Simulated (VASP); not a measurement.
# Mg63Si31 (a cell with a defect) in VASP: single point with PBEsol

Aim: the single point of Mg63Si31 (a cell with a defect) with PBEsol.

Program: VASP 6.6.1. These are calculated values, not measurements. Logs are shortened: lines on timing, memory, paths and dates and some standing lists are left out, and cuts for length are marked.

## Step 1: The cell of the first run

The cell holds a defect, 94 atoms: a = 12.649 Å, b = 12.649 Å, c = 12.649 Å, α = 90.00°, β = 90.00°, γ = 90.00°.

## Step 2: Single point, PBEsol

INCAR

```
PREC     = Accurate       # precision mode
ENCUT    = 520            # plane-wave cutoff, eV
EDIFF    = 1E-6           # SCF threshold, eV
ISMEAR   = -1             # smearing method
SIGMA    = 0.05           # smearing width, eV
LREAL    = Auto         
LASPH    = True           # aspherical terms in the spheres
NELM     = 100            # most SCF steps
ALGO     = Normal         # electronic algorithm
ISIF     = 2              # what is computed and relaxed
LWAVE    = False          # write WAVECAR
LCHARG   = False          # write CHGCAR
GGA      = PS             # functional
NBANDS   = 178            # bands
ISYM     = 0
```

KPOINTS

```
Automatic mesh
0
Gamma
  1 1 1
  0.25 0.25 0.25
```

POSCAR

```
Mg63Si31
1.0
   12.6494980000      0.0000000000      0.0000000000
    0.0000000000     12.6494980000      0.0000000000
    0.0000000000      0.0000000000     12.6494980000
Mg Si
63 31
Direct
    0.3755040000      0.1260720000      0.1249490000
    0.3764660000      0.1247630000      0.6248520000
    0.3752780000      0.6246840000      0.1240800000
    0.8752450000      0.1247120000      0.1242520000
    0.8736360000      0.1256440000      0.6272410000
    0.8738310000      0.6250650000      0.1251510000
    0.8749300000      0.6238020000      0.6246840000
    0.1273500000      0.3761530000      0.1265050000
    0.1251160000      0.3764530000      0.6280630000
    0.1252110000      0.8744330000      0.1230380000
    0.1269190000      0.8727250000      0.6249670000
    0.6242300000      0.3757750000      0.1233540000
    0.6255320000      0.3746070000      0.6229730000
    0.6242950000      0.8731110000      0.1260450000
    0.6233640000      0.8741560000      0.6275150000
    0.1296370000      0.1304000000      0.3722260000
    0.1255310000      0.1235210000      0.8755070000
    0.1246860000      0.6271340000      0.3754760000
    0.1261590000      0.6218890000      0.8754850000
    0.6242950000      0.1231250000      0.3755820000
    0.6243060000      0.1273770000      0.8742930000
    0.6248800000      0.6219620000      0.3739900000
    0.6240380000      0.6274650000      0.8747850000
    0.1250360000      0.1246660000      0.1236130000
    0.1304510000      0.1299960000      0.6294230000
    0.1261710000      0.6251310000      0.1252740000
    0.1403180000      0.6240310000      0.6253640000
    0.6247670000      0.1254360000      0.1247090000
    0.6238060000      0.1242350000      0.6244710000
    0.6239700000      0.6239270000      0.1241730000
    0.6084280000      0.6236510000      0.6259440000
    0.3780320000      0.3747880000      0.3742020000
    0.3725070000      0.3754870000      0.8754720000
    0.3734980000      0.8752100000      0.3752890000
    0.3774770000      0.8733790000      0.8743800000
    0.8770770000      0.3764480000      0.3759280000
    0.8728510000      0.3753410000      0.8740560000
    0.8684970000      0.8692020000      0.3709170000
    0.8762780000      0.8742920000      0.8755420000
    0.3755850000      0.3754630000      0.1246530000
    0.3758400000      0.3916190000      0.6267130000
    0.3745670000      0.8730950000      0.1243230000
    0.3754880000      0.8603880000      0.6248000000
    0.8737600000      0.3750650000      0.1245490000
    0.8756250000      0.3755700000      0.6247620000
    0.8749450000      0.8745900000      0.1235620000
    0.8713380000      0.8709710000      0.6277770000
    0.3763450000      0.1247870000      0.3757890000
    0.3748650000      0.1258740000      0.8742240000
    0.3751630000      0.6246270000      0.3873610000
    0.3749010000      0.6241100000      0.8590450000
    0.8748290000      0.1255460000      0.3729660000
    0.8751320000      0.1244380000      0.8752120000
    0.8752950000      0.6234000000      0.3756410000
    0.8731290000      0.6241410000      0.8744670000
    0.1262690000      0.3774300000      0.3766720000
    0.1245570000      0.3732120000      0.8766130000
    0.1251440000      0.8753130000      0.3712070000
    0.1256060000      0.8740970000      0.8746680000
    0.6267840000      0.3727800000      0.3719640000
    0.6234230000      0.3760980000      0.8738210000
    0.6225150000      0.8738410000      0.3759980000
    0.6256780000      0.8745170000      0.8759470000
    0.9998940000      0.9998080000      0.9998830000
    0.9989110000      0.4997810000      0.0012200000
    0.0019120000      0.5011790000      0.5013450000
    0.5001040000      0.0006690000      0.0004550000
    0.4991850000      0.9984490000      0.5006420000
    0.4990620000      0.5004640000      0.9984630000
    0.5054090000      0.4939940000      0.4945820000
    0.2499840000      0.2487450000      0.0012080000
    0.2501200000      0.2504480000      0.5016130000
    0.2501700000      0.7492010000      0.9986540000
    0.2439840000      0.7560610000      0.4959910000
    0.7501540000      0.2495230000      0.9997710000
    0.7533910000      0.2466810000      0.4995770000
    0.7505830000      0.7499590000      0.0005920000
    0.7497310000      0.7500990000      0.5003200000
    0.2486870000      0.0011380000      0.2501390000
    0.2491130000      0.9990590000      0.7476560000
    0.2512170000      0.5012620000      0.2518280000
    0.2447330000      0.4949310000      0.7552190000
    0.7513100000      0.9993480000      0.2511120000
    0.7517550000      0.0002260000      0.7488860000
    0.7510990000      0.4994740000      0.2490860000
    0.7486330000      0.5003310000      0.7485980000
    0.0004540000      0.2491230000      0.2509980000
    0.9993700000      0.2473110000      0.7486810000
    0.9986370000      0.7517620000      0.2505780000
    0.0012100000      0.7501290000      0.7478560000
    0.5005760000      0.2485030000      0.2490810000
    0.4992900000      0.2514980000      0.7486650000
    0.4987300000      0.7490320000      0.2513490000
    0.5041010000      0.7542900000      0.7542310000
```

Potentials or basis: VASP PAW PBE potentials, release 64 (Mg, Si).

Run with:

```bash
$ cat potpaw_PBE.64/Mg/POTCAR potpaw_PBE.64/Si/POTCAR > POTCAR
$ mpirun -np 1 vasp_std > vasp.out
```

OUTCAR:

```text
PREC = Accurate
   ENCUT = 520
   EDIFF = 1E-6
   ISMEAR = -1
   LREAL = Auto
   LASPH = True
   NELM = 100
   ISIF = 2
   GGA = PS
   ISYM = 0

 ion  position               nearest neighbor table
   1  0.376  0.126  0.125-  91 2.71  71 2.72  67 2.74  79 2.75  28 3.15  40 3.15  24 3.17  49 3.17
                            48 3.17  42 3.20
   2  0.376  0.125  0.625-  68 2.73  92 2.73  72 2.74  80 2.75  25 3.11  29 3.13  48 3.15  49 3.15
                            43 3.34  41 3.38
   3  0.375  0.625  0.124-  69 2.73  73 2.74  93 2.74  81 2.74  42 3.14  30 3.15  26 3.15  40 3.15
                            50 3.33  51 3.35
   4  0.875  0.125  0.124-  64 2.73  75 2.73  83 2.75  87 2.75  52 3.15  53 3.15  24 3.16  46 3.16
                            44 3.17  28 3.17
   5  0.874  0.126  0.627-  88 2.69  84 2.69  76 2.70  53 3.14  29 3.16  45 3.16  52 3.22  47 3.22
                            25 3.25
   6  0.874  0.625  0.125-  85 2.72  77 2.72  65 2.73  89 2.75  46 3.16  30 3.16  44 3.16  54 3.17
                            55 3.17  26 3.19
   7  0.875  0.624  0.625-  66 2.72  86 2.73  90 2.74  78 2.75  47 3.13  45 3.14  54 3.15  55 3.16
                            27 3.36  31 3.37
   8  0.127  0.376  0.127-  81 2.73  71 2.74  65 2.76  87 2.76  40 3.14  26 3.15  57 3.16  56 3.16
                            24 3.18  44 3.21
   9  0.125  0.376  0.628-  82 2.67  66 2.74  88 2.74  72 2.76  25 3.12  27 3.14  57 3.14  45 3.16
[... 164 lines left out ...]
  93  0.499  0.749  0.251-  62 2.73  14 2.74   3 2.74  42 2.74  34 2.74  22 2.75  30 2.76  50 2.81

  94  0.504  0.754  0.754-  63 2.65  31 2.67  43 2.67  51 2.67  15 2.67  35 2.67  23 2.68

IMPORTANT INFORMATION: All symmetrisations will be switched off!
NOSYMM: (Re-)initialisation of all symmetry stuff for point group C_1.

----------------------------------------------------------------------------------------

                                     Primitive cell

  volume of cell :    2024.0436

  direct lattice vectors                    reciprocal lattice vectors
    12.649498000  0.000000000  0.000000000     0.079054521  0.000000000  0.000000000
     0.000000000 12.649498000  0.000000000     0.000000000  0.079054521  0.000000000
     0.000000000  0.000000000 12.649498000     0.000000000  0.000000000  0.079054521

  length of vectors
    12.649498000 12.649498000 12.649498000     0.079054521  0.079054521  0.079054521

  position of ions in fractional coordinates (direct lattice)
     0.375504000  0.126072000  0.124949000
     0.376466000  0.124763000  0.624852000
     0.375278000  0.624684000  0.124080000
     0.875245000  0.124712000  0.124252000
     0.873636000  0.125644000  0.627241000
     0.873831000  0.625065000  0.125151000
[... 86 lines left out ...]
     0.498730000  0.749032000  0.251349000
     0.504101000  0.754290000  0.754231000

[... 145 lines left out ...]
   PSTRESS=    0.0 pullay stress
   NELECT =     250.0000    total number of electrons
   NUPDOWN=      -1.0000    fix difference up-down
   EMIN   =  10.00;   EMAX   =-10.00  energy-range for DOS
   EFERMI =   0.00;   METHOD = LEGACY
   ISMEAR =    -1;   SIGMA  =   0.05  broadening in eV -4-tet -1-fermi 0-gaus
   EFERMI_NEDOS =   21; number of points for ismear=-14 and -15
   IALGO  =     38    algorithm
   IMIX   =      4    mixing-type and parameters
     AMIX     =   0.40;   BMIX     =  1.00
     AMIX_MAG =   1.60;   BMIX_MAG =  1.00
  volume/ion in A,a.u.               =      21.53       145.31
  Fermi-wavevector in a.u.,A,eV,Ry     =   0.815295  1.540684  9.043877  0.664706
  Thomas-Fermi vector in A             =   1.925357
   LORBIT       =      0    0 simple, 1 ext, 2 COOP (PROOUT), +10 PAW based schemes
   GGA     = PS    functional components
   LHFCALC =     F    Hartree Fock is set to
   AEXX    =    0.0000 exact exchange contribution
   IVDW    =     0    specifies the selected vdW correction
   LEPSILON=     F    determine dielectric tensor
   LRPA    =     F    only Hartree local field effects (RPA)
 non-spin polarized calculation
  energy-cutoff  :      520.00
  volume of cell :     2024.04
 maximum number of plane-waves:     54486
 NGX is ok and might be reduce to    96

 number of electron     249.9999998 magnetization

 Free energy of the ion-electron system (eV)
  ---------------------------------------------------
  ext. energy  EPLUGINS =         0.00000000
  ---------------------------------------------------
  free energy    TOTEN  =      -298.81235551 eV

  energy without entropy =     -298.80365888  energy(sigma->0) =     -298.80800719

 E-fermi :   3.5696     XC(G=0):  -8.8312

 val. band max:        3.3041336075   @ k =   0.2500  -0.2500   0.2500
 cond. band min:       3.7995661827   @ k =  -0.2500  -0.2500   0.2500
 fundamental gap:      0.4954325752
 Fermi energy:         3.5695586756

 k-point     1 :       0.2500    0.2500    0.2500
  band No.  band energies     occupation
      1      -5.5184      2.00000
      2      -5.1861      2.00000
      3      -5.1528      2.00000
      4      -5.1197      2.00000
      5      -4.8490      2.00000
      6      -4.8195      2.00000
[... 549 lines left out ...]
    136       4.7655      0.00000
    137       4.8059      0.00000
 [bands above 137 left out]

------------------------ aborting loop because EDIFF is reached ----------------------------------------

  FORCE on cell =-STRESS in cart. coord.  units (eV):
  Direction    XX          YY          ZZ          XY          YZ          ZX
  --------------------------------------------------------------------------------------
  -------------------------------------------------------------------------------------
  Total       -1.8589616     -1.8453660     -1.4846044      0.9035647      0.0999380      0.0078863
  in kB       -1.4715029     -1.4607410     -1.1751721      0.7152370      0.0791082      0.0062426
  external PRESSURE =      -1.3691387 kB  Pullay stress =       0.0000000 kB

 VOLUME and BASIS-vectors are now :
 -----------------------------------------------------------------------------
  energy-cutoff  :      520.00
  volume of cell :     2024.04
      direct lattice vectors                 reciprocal lattice vectors
    12.649498000  0.000000000  0.000000000     0.079054521  0.000000000  0.000000000
     0.000000000 12.649498000  0.000000000     0.000000000  0.079054521  0.000000000
     0.000000000  0.000000000 12.649498000     0.000000000  0.000000000  0.079054521

 POSITION                                       TOTAL-FORCE (eV/Angst)
 -----------------------------------------------------------------------------------
      4.74994      1.59475      1.58054        -0.015133     -0.019962     -0.008030
      4.76211      1.57819      7.90406         0.008201      0.001798     -0.001996
      4.74708      7.90194      1.56955        -0.009892     -0.003163     -0.007252
     11.07141      1.57754      1.57173        -0.000379      0.002188     -0.005719
     11.05106      1.58933      7.93428         0.000160      0.012175      0.011911
     11.05352      7.90676      1.58310        -0.009456     -0.008336     -0.012310
[... 86 lines left out ...]
      6.30868      9.47488      3.17944         0.009864     -0.013129     -0.008028
      6.37662      9.54139      9.54064         0.001810     -0.002208     -0.003310
 -----------------------------------------------------------------------------------
    total drift:                                0.008903      0.019622      0.008763

  FREE ENERGIE OF THE ION-ELECTRON SYSTEM (eV)
  ---------------------------------------------------
  free  energy   TOTEN  =      -298.8123555071 eV

  energy  without entropy=     -298.8036588811  energy(sigma->0) =     -298.80800719
```

It took 41 min on 1 thread of AMD EPYC 9755, shared host; peak memory 2.1 GiB.

What came out:

* Free energy: -298.8124 eV
* Pressure: -0.1 GPa
* Largest force: 0.072 eV/Å
* Band gap on the k mesh: 0.50 eV

Forces on the atoms (eV/Å):
```
Mg  -0.015 -0.020 -0.008
Mg   0.008  0.002 -0.002
Mg  -0.010 -0.003 -0.007
Mg   0.000  0.002 -0.006
Mg   0.000  0.012  0.012
Mg  -0.009 -0.008 -0.012
Mg   0.005  0.001  0.007
Mg  -0.019 -0.021 -0.006
Mg  -0.002  0.005 -0.016
Mg   0.003  0.010 -0.006
Mg   0.003  0.002  0.020
Mg   0.001 -0.019 -0.013
Mg  -0.004 -0.021 -0.001
Mg  -0.012 -0.011 -0.006
Mg   0.009  0.015 -0.014
Mg   0.013  0.009  0.000
Mg  -0.010 -0.006  0.010
Mg   0.007 -0.005  0.010
Mg  -0.019  0.013 -0.016
Mg   0.002 -0.002  0.001
Mg  -0.008 -0.011 -0.015
Mg  -0.006  0.002 -0.019
Mg   0.004 -0.026 -0.006
Mg   0.004  0.011  0.023
Mg  -0.027 -0.035 -0.043
Mg   0.009 -0.002 -0.002
Mg  -0.011  0.020  0.001
Mg   0.008  0.004 -0.003
Mg   0.016  0.012  0.017
Mg   0.009  0.026  0.025
Mg   0.004  0.005  0.010
Mg  -0.012 -0.003 -0.010
Mg  -0.002 -0.023 -0.019
Mg  -0.024 -0.007 -0.007
Mg  -0.014  0.008  0.014
Mg  -0.007 -0.025 -0.011
Mg  -0.009 -0.004  0.008
Mg   0.032  0.033  0.028
Mg  -0.005 -0.011 -0.030
Mg   0.003  0.011  0.014
Mg   0.005 -0.002  0.007
Mg   0.015  0.015  0.017
Mg   0.001  0.007  0.001
Mg   0.017  0.001  0.015
Mg  -0.002  0.010 -0.006
Mg   0.000  0.011 -0.005
Mg  -0.004 -0.023  0.008
Mg  -0.002 -0.004  0.003
Mg   0.017  0.015  0.003
Mg   0.007  0.008  0.010
Mg   0.008  0.018  0.015
Mg  -0.013  0.000 -0.014
Mg  -0.005 -0.003  0.009
Mg   0.000 -0.008  0.010
Mg   0.027  0.025 -0.004
Mg  -0.005  0.000  0.000
Mg   0.001  0.002  0.017
Mg  -0.004 -0.009 -0.014
Mg  -0.002 -0.006  0.003
Mg   0.023 -0.002  0.015
Mg   0.015  0.004  0.010
Mg  -0.007  0.003  0.005
Mg   0.016  0.024  0.012
Si   0.004 -0.001  0.001
Si   0.001 -0.007 -0.004
Si  -0.016 -0.015 -0.012
Si  -0.011 -0.006  0.015
Si   0.000 -0.010  0.019
Si  -0.006  0.022 -0.013
Si   0.005  0.024  0.001
Si  -0.010  0.006 -0.007
Si   0.020  0.016 -0.040
Si   0.028 -0.011 -0.018
Si  -0.035  0.037 -0.018
Si  -0.005  0.011 -0.001
Si   0.010 -0.014 -0.011
Si   0.014 -0.009  0.023
Si  -0.033 -0.041  0.049
Si  -0.015 -0.003  0.012
Si   0.041 -0.040  0.016
Si  -0.007 -0.006 -0.011
Si   0.011  0.000 -0.005
Si  -0.016  0.031 -0.019
Si   0.021  0.010 -0.015
Si   0.009  0.000 -0.002
Si  -0.012  0.019  0.002
Si  -0.002 -0.009  0.009
Si  -0.025  0.017  0.022
Si   0.025 -0.022 -0.021
Si  -0.014  0.001 -0.001
Si  -0.001  0.001 -0.004
Si  -0.016 -0.013  0.003
Si   0.010 -0.013 -0.008
Si   0.002 -0.002 -0.003
```

Levels at points of the mesh, in eV from the valence-band top:
```
           k point  band 123  band 124  band 125  band 126  band 127  band 128
(0.25, 0.25, 0.25)     -0.19     -0.05     -0.01      0.51      0.64      0.67
```

Caveat: the PAW data sets were made with another functional, which shifts forces and pressure a little.
